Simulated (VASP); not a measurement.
# Pd in VASP: relaxation of the atoms with LDA

Aim: the relaxation of the atoms of Pd with LDA.

All numbers are computed with VASP 6.6.1; they aren't measurements. Logs are shortened: lines on timing, memory, paths and dates and some standing lists are left out, and cuts for length are marked.

## Step 1: The cell of the first run

The cell holds a slab with vacuum, 2 atoms: a = 2.702 Å, b = 4.504 Å, c = 16.780 Å, α = 90.00°, β = 90.00°, γ = 90.00°.

## Step 2: Relaxation of the atoms, LDA

INCAR

```
SYSTEM = Pd
  ALGO = Normal
  DIPOL = 0.5 0.5 0.500
  EDIFF = 1E-6
  EDIFFG = -0.01
  ENCUT = 520
  IBRION = 2
  IDIPOL = 3
  ISIF = 2
  ISMEAR = -1
  LASPH = .True.
  LCHARG = .False.
  LDIPOL = .True.
  LREAL = .False.
  LWAVE = .False.
  NELM = 60
  NSW = 60
  PREC = Accurate
  SIGMA = 0.1
```

KPOINTS

```
k-points
0
Gamma
  12 7 1
  0 0 0
```

POSCAR

```
Pd
1.0
    2.7018300615      0.0000000000      0.0000000000
    0.0000000000      4.5040055083      0.0000000000
    0.0000000000      0.0000000000     16.7800000000
Pd
2
Direct
    0.7500000000      0.7500000000      0.4767595008
    0.2500000000      0.2500000000      0.5232404992
```

Potentials or basis: VASP PAW LDA potentials, release 64 (Pd).

The run is started by

```console
cat potpaw_LDA.64/Pd/POTCAR > POTCAR
mpirun -np 1 vasp_std > vasp.out
```

OUTCAR:

```text
SYSTEM = Pd
   EDIFF = 1E-6
   EDIFFG = -0.01
   ENCUT = 520
   IBRION = 2
   ISIF = 2
   ISMEAR = -1
   LASPH = .True.
   LREAL = .False.
   NELM = 60
   NSW = 60
   PREC = Accurate

 ion  position               nearest neighbor table
   1  0.750  0.750  0.477-   2 2.74   2 2.74   2 2.74   2 2.74
   2  0.250  0.250  0.523-   1 2.74   1 2.74   1 2.74   1 2.74

  LATTYP: Found a simple orthorhombic cell.
 ALAT       =     2.7018300615
 B/A-ratio  =     1.6670202810
 C/A-ratio  =     6.2106052631

  Lattice vectors:

 A1 = (   2.7018300615,   0.0000000000,   0.0000000000)
 A2 = (   0.0000000000,   4.5040055083,   0.0000000000)
 A3 = (   0.0000000000,   0.0000000000,  16.7800000000)

Analysis of symmetry for initial positions (statically):
=====================================================================
 Subroutine PRICEL returns:
 Original cell was already a primitive cell.

 Routine SETGRP: Setting up the symmetry group for a
 simple orthorhombic supercell.

 Subroutine GETGRP returns: Found  8 space group operations
 (whereof  2 operations were pure point group operations)
 out of a pool of  8 trial point group operations.

The static configuration has the point symmetry S_2 .
 The point group associated with its full space group is D_2h.

Analysis of symmetry for dynamics (positions and initial velocities):
=====================================================================
 Subroutine PRICEL returns:
 Original cell was already a primitive cell.

 Routine SETGRP: Setting up the symmetry group for a
 simple orthorhombic supercell.

 Subroutine GETGRP returns: Found  8 space group operations
 (whereof  2 operations were pure point group operations)
 out of a pool of  8 trial point group operations.

The dynamic configuration has the point symmetry S_2 .
 The point group associated with its full space group is D_2h.

 Subroutine INISYM returns: Found  8 space group operations
 (whereof  2 operations are pure point group operations),
 and found     1 'primitive' translations

----------------------------------------------------------------------------------------

                                     Primitive cell

  volume of cell :     204.1968

  direct lattice vectors                    reciprocal lattice vectors
     2.701830061  0.000000000  0.000000000     0.370119503  0.000000000  0.000000000
     0.000000000  4.504005508  0.000000000     0.000000000  0.222024595  0.000000000
     0.000000000  0.000000000 16.780000000     0.000000000  0.000000000  0.059594756

  length of vectors
     2.701830061  4.504005508 16.780000000     0.370119503  0.222024595  0.059594756

  position of ions in fractional coordinates (direct lattice)
     0.750000000  0.750000000  0.476759501
     0.250000000  0.250000000  0.523240499

  ion indices of the primitive-cell ions
   primitive index   ion index
                 1           1
                 2           2

----------------------------------------------------------------------------------------

 KPOINTS: k-points

Automatic generation of k-mesh.
 Grid dimensions read from file:
 generate k-points for:   12    7    1

 Generating k-lattice:

  Cartesian coordinates                     Fractional coordinates (reciprocal lattice)
     0.030843292  0.000000000  0.000000000     0.083333333  0.000000000  0.000000000
     0.000000000  0.031717799  0.000000000     0.000000000  0.142857143  0.000000000
     0.000000000  0.000000000  0.059594756     0.000000000  0.000000000  1.000000000

  Length of vectors
[... 39 lines left out ...]
   total plane-waves  NPLWV =  90720
   dimension x,y,z NGX =    20 NGY =   36 NGZ =  126
   dimension x,y,z NGXF=    40 NGYF=   72 NGZF=  252
   ions per type =               2
   NGX,Y,Z   is equivalent  to a cutoff of  12.31, 13.29, 12.48 a.u.
   NGXF,Y,Z  is equivalent  to a cutoff of  24.61, 26.58, 24.97 a.u.
 SYSTEM =  Pd
   PREC   = accura    normal or accurate (medium, high low for compatibility)
   ISTART =      0    job   : 0-new  1-cont  2-samecut
   ICHARG =      2    charge: 1-file 2-atom 10-const
   ISPIN  =      1    spin polarized calculation?
   LNONCOLLINEAR =      F non collinear calculations
   LSORBIT =      F    spin-orbit coupling
   LASPH  =      T    aspherical Exc in radial PAW
   ENCUT  =  520.0 eV  38.22 Ry    6.18 a.u.   5.02  8.37 31.20*2*pi/ulx,y,z
   NELM   =     60;   NELMIN=  2; NELMDL= -5     # of ELM steps
   EDIFF  = 0.1E-05   stopping-criterion for ELM
   LREAL  =      F    real-space projection
   EDIFFG = -.1E-01   stopping-criterion for IOM
   NSW    =     60    number of steps for IOM
   IBRION =      2    ionic relax: 0-MD 1-quasi-New 2-CG
   NFREE  =      1    steps in history (QN), initial steepest desc. (CG)
   ISIF   =      2    stress and relaxation
   ISYM   =      2    0-nonsym 1-usesym 2-fastsym
   POTIM  = 0.5000    time-step for ionic-motion
   TEBEG  =    0.0;   TEEND  =   0.0 temperature during run
   PSTRESS=    0.0 pullay stress
   NELECT =      20.0000    total number of electrons
   NUPDOWN=      -1.0000    fix difference up-down
   EMIN   =  10.00;   EMAX   =-10.00  energy-range for DOS
   EFERMI =   0.00;   METHOD = LEGACY
   ISMEAR =    -1;   SIGMA  =   0.10  broadening in eV -4-tet -1-fermi 0-gaus
   EFERMI_NEDOS =   21; number of points for ismear=-14 and -15
   IALGO  =     38    algorithm
   IMIX   =      4    mixing-type and parameters
     AMIX     =   0.40;   BMIX     =  1.00
     AMIX_MAG =   1.60;   BMIX_MAG =  1.00
  volume/ion in A,a.u.               =     102.10       688.99
  Fermi-wavevector in a.u.,A,eV,Ry     =   0.754632  1.426048  7.748102  0.569469
  Thomas-Fermi vector in A             =   1.852343
   LORBIT       =      0    0 simple, 1 ext, 2 COOP (PROOUT), +10 PAW based schemes
   GGA     = CA    functional components
   LHFCALC =     F    Hartree Fock is set to
   AEXX    =    0.0000 exact exchange contribution
   IVDW    =     0    specifies the selected vdW correction
   LEPSILON=     F    determine dielectric tensor
   LRPA    =     F    only Hartree local field effects (RPA)
 conjugate gradient relaxation of ions
 non-spin polarized calculation
  energy-cutoff  :      520.00
  volume of cell :      204.20
 maximum number of plane-waves:      5542
   NGX = 11   NGY = 17   NGZ = 63

--------------------------------------- Ionic step        1  -------------------------------------------

 number of electron      19.9999992 magnetization

 Free energy of the ion-electron system (eV)
  ---------------------------------------------------
  ext. energy  EPLUGINS =         0.00000000
  ---------------------------------------------------
  free energy    TOTEN  =       -10.05552931 eV

  energy without entropy =       -9.92682303  energy(sigma->0) =       -9.99117617

------------------------ aborting loop because EDIFF is reached ----------------------------------------

  FORCE on cell =-STRESS in cart. coord.  units (eV):
  Direction    XX          YY          ZZ          XY          YZ          ZX
  --------------------------------------------------------------------------------------
  -------------------------------------------------------------------------------------
  Total       -5.4057252     -6.1384991     -0.5590027      0.0000000      0.0000000      0.0000000
  in kB      -42.4146264    -48.1641480     -4.3860701      0.0000000      0.0000000      0.0000000
  external PRESSURE =     -31.6549482 kB  Pullay stress =       0.0000000 kB
[... 95 lines left out ...]
--------------------------------------- Ionic step        4  -------------------------------------------

 number of electron      19.9999999 magnetization

 dipolmoment           0.000000      0.000000     -0.000000 electrons x Angstroem

------------------------ aborting loop because EDIFF is reached ----------------------------------------

  FORCE on cell =-STRESS in cart. coord.  units (eV):
  Direction    XX          YY          ZZ          XY          YZ          ZX
  --------------------------------------------------------------------------------------
  -------------------------------------------------------------------------------------
  Total       -4.8352466     -4.5821241     -0.0301563     -0.0000000      0.0000000      0.0000000
  in kB      -37.9385137    -35.9524534     -0.2366133     -0.0000000      0.0000000      0.0000000
  external PRESSURE =     -24.7091935 kB  Pullay stress =       0.0000000 kB
[... 23 lines left out ...]
--------------------------------------- Ionic step        5  -------------------------------------------

 number of electron      19.9999992 magnetization

 dipolmoment           0.000000      0.000000      0.000000 electrons x Angstroem

 Free energy of the ion-electron system (eV)
  ---------------------------------------------------
  ext. energy  EPLUGINS =         0.00000000
  ---------------------------------------------------
  free energy    TOTEN  =       -10.17137763 eV

  energy without entropy =      -10.03714309  energy(sigma->0) =      -10.10426036

 E-fermi :  -4.0409     XC(G=0):  -2.9569

 val. band max:       -4.0591289448   @ k =   0.0000   0.4286   0.0000
 cond. band min:      -3.9463940545   @ k =   0.5000   0.2857   0.0000
 fundamental gap:      0.1127348902
 Fermi energy:        -4.0409046006

 k-point     1 :       0.0000    0.0000    0.0000
  band No.  band energies     occupation
      1      -8.8067      2.00000
      2      -8.4551      2.00000
      3      -6.5401      2.00000
      4      -6.3632      2.00000
      5      -6.0862      2.00000
      6      -5.3599      2.00000
      7      -4.7869      1.99885
      8      -4.5241      1.98418
      9      -4.4461      1.96582
     10      -4.0781      1.18391
     11      -3.3254      0.00156
     12      -1.9730      0.00000
     13       0.0736      0.00000
     14       1.9297      0.00000
[... 377 lines left out ...]
      1      -7.2766      2.00000
      2      -7.1860      2.00000
      3      -6.8461      2.00000
      4      -6.7605      2.00000
      5      -5.9765      2.00000
      6      -5.5326      2.00000
      7      -5.1244      1.99996
      8      -4.8347      1.99929
      9      -4.4963      1.97917
     10      -4.3047      1.86648
     11      -3.8782      0.32849
     12      -2.7066      0.00000
     13       0.9060      0.00000
     14       2.0600      0.00000

 [... further k-points ...]

------------------------ aborting loop because EDIFF is reached ----------------------------------------

 vacuum level on the upper side and lower side of the slab       (xc-potential included)        -0.079        -0.079

  FORCE on cell =-STRESS in cart. coord.  units (eV):
  Direction    XX          YY          ZZ          XY          YZ          ZX
  --------------------------------------------------------------------------------------
  -------------------------------------------------------------------------------------
  Total       -4.7988065     -4.4644592     -0.0200956     -0.0000000      0.0000000      0.0000000
  in kB      -37.6525960    -35.0292260     -0.1576747     -0.0000000      0.0000000      0.0000000
  external PRESSURE =     -24.2798322 kB  Pullay stress =       0.0000000 kB
[... 17 lines left out ...]
  FREE ENERGIE OF THE ION-ELECTRON SYSTEM (eV)
  ---------------------------------------------------
  free  energy   TOTEN  =       -10.1713776261 eV

  energy  without entropy=      -10.0371430898  energy(sigma->0) =      -10.10426036

 reached required accuracy - stopping structural energy minimisation

 vacuum level on the upper side and lower side of the slab         2.210         2.210
```

Wall time 6.6 min (1 thread of Intel Xeon 8481C, shared host); peak memory 0.27 GiB.

What came out:

| Property | Result |
| --- | --- |
| Free energy | -10.1714 eV |
| Energy gained by relaxing | 57.9 meV/atom |
| Ionic steps | 5 |
| Band gap on the k mesh | zero (bands 10 and 11 overlap by 0.80 eV) |

Forces on the atoms (eV/Å):
```
Pd   0.000  0.000  0.002
Pd   0.000  0.000 -0.002
```

The path:
```csv
step,energy change (eV),largest force (eV/Å),pressure (GPa)
1,0.0000,0.6974,-3.17
2,-0.0418,0.5443,-3.04
3,-0.1094,0.1430,-2.62
4,-0.1155,0.0306,-2.47
5,-0.1158,0.0024,-2.43
```

Final structure:
```yaml
crystal:
  lattice:
    - [2.70183, 0.00000, 0.00000]
    - [0.00000, 4.50401, 0.00000]
    - [0.00000, 0.00000, 16.78000]
  atoms:
    - { symbol: Pd, position: [0.75000, 0.75000, 0.48754] }
    - { symbol: Pd, position: [0.25000, 0.25000, 0.51246] }
```

The gap in the log of VASP goes by the Fermi energy; the results here count the filled bands.